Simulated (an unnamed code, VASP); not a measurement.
# HfO2 in VASP and in the unnamed code

```
Hf O
1.0
     0.00000    2.56647    2.56647
     2.56647    0.00000    2.56647
     2.56647    2.56647    0.00000
Hf O
1 2
Direct
  0.00000 0.00000 0.00000
  0.25000 0.25000 0.25000
  0.75000 0.75000 0.75000
```

Alike in both runs: functional RPBE; k mesh 7 × 7 × 7; no spin polarisation.

The unnamed code relaxed the structure, and its values are those at the end. VASP's run is a single point on that final structure, the one shown.

```csv
,VASP,unnamed code
version,VASP 6.6.1,unnamed code
potentials or method,"VASP PAW PBE potentials, release 64 (Hf_pv, O), cutoff 600 eV","plane waves, PAW"
occupations,"gaussian, width 0.01 eV",fixed
valence electrons in the cell,22,38
```

VASP gave:

| Item | Value |
| --- | --- |
| pressure (GPa) | -3.8 |

Problem. Estimate the unnamed code's values.

Solution. Pressure (GPa): 0.0.

VASP's potentials were made for PBE, not for RPBE. VASP's potentials hold 22 valence electrons a cell and the unnamed code's 38, so a difference there can come from the potentials and not from the codes.

Spin-orbit coupling is off throughout.
